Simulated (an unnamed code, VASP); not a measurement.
## Two plane-wave programs on Ge

```
CELL_PARAMETERS angstrom
7.74903 0.00000 0.00000
0.00000 3.58571 0.00000
0.00000 0.00000 4.50178
ATOMIC_POSITIONS crystal
Ge 0.15428 0.25000 0.53118
Ge 0.34572 0.75000 0.03118
Ge 0.65428 0.25000 0.96882
Ge 0.84572 0.75000 0.46882
Ge 0.05650 0.75000 0.84995
Ge 0.44350 0.25000 0.34995
Ge 0.55650 0.75000 0.65005
Ge 0.94350 0.25000 0.15005
```

Alike in both runs: task relaxation of cell and atoms; functional PBE; k mesh 2 × 6 × 4; occupations gaussian, width 0.1 eV; no spin polarisation.

```csv
,VASP,unnamed code
version,VASP 6.6.1,unnamed code
potentials or method,"VASP PAW PBE potentials, release 64 (Ge_d)","scalar-relativistic, plane waves, PAW"
plane-wave cutoff (eV),600,420
valence electrons in the cell,112,112
```

|  | VASP | unnamed code | unnamed code less VASP |
| --- | --- | --- | --- |
| gap on the k mesh at the Fermi level, each at its own relaxed structure (eV) | none | none | - |
| relaxed volume (Å³/atom) | 21.48 | 21.52 | +0.043 |
| relaxed length of the cell vector where the two differ most in proportion (Å) | 3.978 | 3.983 | +0.0051 |

A gap of «none» marks a metal or a gap that the smearing closes.

The k mesh is coarse, so the values compare programs but aren't converged. Noted on VASP's run: the volume moved by over 15 %.

How long it took:

- unnamed code: 197 s of wall time on 1 thread of an Intel Xeon Platinum 8488C (Sapphire Rapids), started by `dft run input.yaml --threads 1 --pin off --max-ram 2560MiB --backend cpu --events-out ev --progress --plain --runs-dir out`.

Each time is that of a single run on a shared host, so it is rough. The unnamed code's time covers its whole relaxation, of 12 steps. The unnamed code was a development build. These times show the scale of the cost.
